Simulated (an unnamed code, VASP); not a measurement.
## Zn3SeS2: VASP beside the unnamed code

```
Zn Se S
1.0
    -1.91644    1.91644    8.13076
     1.91644   -1.91644    8.13076
     1.91644    1.91644   -8.13076
Zn Se S
3 1 2
Direct
  0.66667 0.66667 0.00000
  0.00000 0.00000 0.00000
  0.33333 0.33333 0.00000
  0.75000 0.25000 0.50000
  0.08333 0.58333 0.50000
  0.41667 0.91667 0.50000
```

Alike in both runs: task single point; functional PBE; k mesh 6 × 6 × 6; occupations gaussian, width 0.1 eV; no spin polarisation.

|  | VASP | unnamed code |
| --- | --- | --- |
| version | VASP 6.6.1 | unnamed code |
| potentials or method | VASP PAW PBE potentials, release 64 (Zn, Se, S) | scalar-relativistic, plane waves, PAW |
| plane-wave cutoff (eV) | 520 | 420 |
| valence electrons in the cell | 54 | 64 |

```csv
,VASP,unnamed code,unnamed code less VASP
gap on the k mesh at the Fermi level (eV),1.99,1.99,-0.006
least direct gap on the mesh (eV),1.99,1.99,-0.006
pressure (GPa),5.5,5.2,-0.24
"traceless stress, the component that is largest in VASP (GPa)",-0.09,-0.09,-0.001
rms of the force components (eV/Å),0.301,0.295,-0.0059
```

Atom by atom the forces differ by 0.006 eV/Å (rms over components). The functional is the same, so the differences come from potentials, cutoffs and numerics. VASP's potentials hold 54 valence electrons a cell and the unnamed code's 64, so a difference there can come from the potentials and not from the codes.

How long it took:

- unnamed code: 14 s of wall time on 1 thread of an Intel Xeon at 2.7 GHz, started by `dft run input.yaml --threads 1 --pin off --max-ram 2560MiB --backend cpu --events-out ev --progress --plain --runs-dir out`.

Each run was timed once on a shared host, so it is rough. A run may also have computed things that aren't shown. The unnamed code was a development build.
